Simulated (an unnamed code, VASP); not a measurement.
## One calculation of F, two programs

Contents of INCAR:

```
  ALGO = Normal
  EDIFF = 1E-7
  EDIFFG = -0.01
  ENCUT = 600
  GGA = PE
  GGA_COMPAT = F
  IBRION = 2
  ISIF = 3
  ISMEAR = 0
  LASPH = T
  LCHARG = F
  LREAL = F
  LWAVE = F
  NELM = 120
  NELMIN = 4
  NSW = 100
  PREC = Accurate
  SIGMA = 0.02
```

KPOINTS

```
k-points
0
Gamma
  8 8 4
```

Contents of POSCAR:

```
F
1.0
    3.1705173465     -1.8885337590      0.0000000000
    3.1705173465      1.8885337590      0.0000000000
    0.0000000000      0.0000000000      6.8064356986
F
4
Direct
    0.9139933440      0.0860066560      0.0925004340
    0.5860066560      0.4139933440      0.5925004340
    0.4139933440      0.5860066560      0.4074995660
    0.0860066560      0.9139933440      0.9074995660
```

Input for the unnamed code:

```yaml
crystal:
  lattice:
    - [3.1705173465, -1.888533759, 0.0]
    - [3.1705173465, 1.888533759, 0.0]
    - [0.0, 0.0, 6.8064356986]
  atoms:
    - { symbol: F, position: [0.913993344, 0.086006656, 0.092500434] }
    - { symbol: F, position: [0.586006656, 0.413993344, 0.592500434] }
    - { symbol: F, position: [0.413993344, 0.586006656, 0.407499566] }
    - { symbol: F, position: [0.086006656, 0.913993344, 0.907499566] }
basis:
  ecutwfc: 420
kpoints:
  mp_grid: { grid: [8, 8, 4] }
hamiltonian:
  xc: pbe
scf:
  occupations: { method: gaussian, width: 0.02 }
output:
  forces: true
  stress: true
  eigenvalues: true
relax:
  adjacent_minimum: "off"
  f_tol: 0.01
  max_steps: 80
  cell: { stress_tol: 0.05 }
```

Alike in both runs: task relaxation of cell and atoms; functional PBE; k mesh 8 × 8 × 4; occupations gaussian, width 0.02 eV; no spin polarisation.

|  | VASP | unnamed code |
| --- | --- | --- |
| version | VASP 6.6.1 | unnamed code |
| potentials or method | VASP PAW PBE potentials, release 64 (F), cutoff 600 eV | scalar-relativistic, plane waves, PAW |
| valence electrons in the cell | 28 | 28 |

```tsv
	VASP	unnamed code	unnamed code less VASP
gap on the k mesh at the Fermi level, each at its own relaxed structure (eV)	2.83	3.16	+0.335
relaxed volume (Å³/atom)	16.39	20.38	+3.990
relaxed length of the cell vector where the two differ most in proportion (Å)	3.333	3.690	+0.3573
```

One of these differences is far larger than is usual between the two programs; its cause wasn't traced.

Noted on VASP's run: the volume moved by over 15 %.
